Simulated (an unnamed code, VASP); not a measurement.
# One calculation of Al2O3, two programs

Contents of INCAR:

```
ALGO = Normal
EDIFF = 1E-6
ENCUT = 520
ISIF = 2
ISMEAR = 0
LASPH = T
LCHARG = F
LREAL = F
LWAVE = F
NBANDS = 20
NELM = 60
PREC = Accurate
SIGMA = 0.01
```

Contents of KPOINTS:

```
k-points
0
Gamma
  12 12 2
```

File POSCAR:

```
Al2O3
1.0
    2.8843249500      0.0000000000      0.0000000000
   -1.4421624700      2.4978986800      0.0000000000
    0.0000000000      0.0000000000      9.3367544600
Al O
2 3
Direct
    0.0000000000      0.0000000000      0.1499923300
    0.0000000000      0.0000000000      0.8500076700
    0.3233249210      0.6466498420      0.2223169200
    0.6666666667      0.3333333333      0.0000000000
    0.3333333333      0.6666666667      0.7776830800
```

Input for the unnamed code:

```yaml
crystal:
  lattice:
    - [2.88432495, 0.0, 0.0]
    - [-1.44216247, 2.49789868, 0.0]
    - [0.0, 0.0, 9.33675446]
  atoms:
    - { symbol: Al, position: [0.0, 0.0, 0.14999233] }
    - { symbol: Al, position: [0.0, 0.0, 0.85000767] }
    - { symbol: O, position: [0.3233249210172162, 0.6466498419650338, 0.22231692] }
    - { symbol: O, position: [0.6666666666666666, 0.3333333333333333, 0.0] }
    - { symbol: O, position: [0.3333333333333333, 0.6666666666666666, 0.77768308] }
kpoints:
  mp_grid:
    grid: [12, 12, 2]
hamiltonian:
  xc: lda
scf:
  occupations:
    method: fixed
output:
  forces: true
```

Alike in both runs: task single point; functional LDA; k mesh 12 × 12 × 2; no spin polarisation.

|  | VASP | unnamed code |
| --- | --- | --- |
| version | VASP 6.6.1 | unnamed code |
| potentials or method | VASP PAW LDA potentials, release 64 (Al, O) | plane waves, PAW |
| plane-wave cutoff (eV) | 520 | 420 |
| occupations | gaussian, width 0.01 eV | fixed |
| valence electrons in the cell | 24 | 24 |

|  | VASP | unnamed code | unnamed code less VASP |
| --- | --- | --- | --- |
| rms of the force components (eV/Å) | 0.377 | 0.371 | -0.0058 |

LDA's correlation is that of Perdew and Zunger in VASP and of Perdew and Wang (1992) in the unnamed code. Atom by atom the forces differ by 0.016 eV/Å (rms over components).

Run times:

- unnamed code: 8.4 s of wall time on 1 thread of an Arm Neoverse V1.

Each time is that of a single run on a shared host, so it is rough. A run may also have computed things that aren't shown. The unnamed code was a development build.
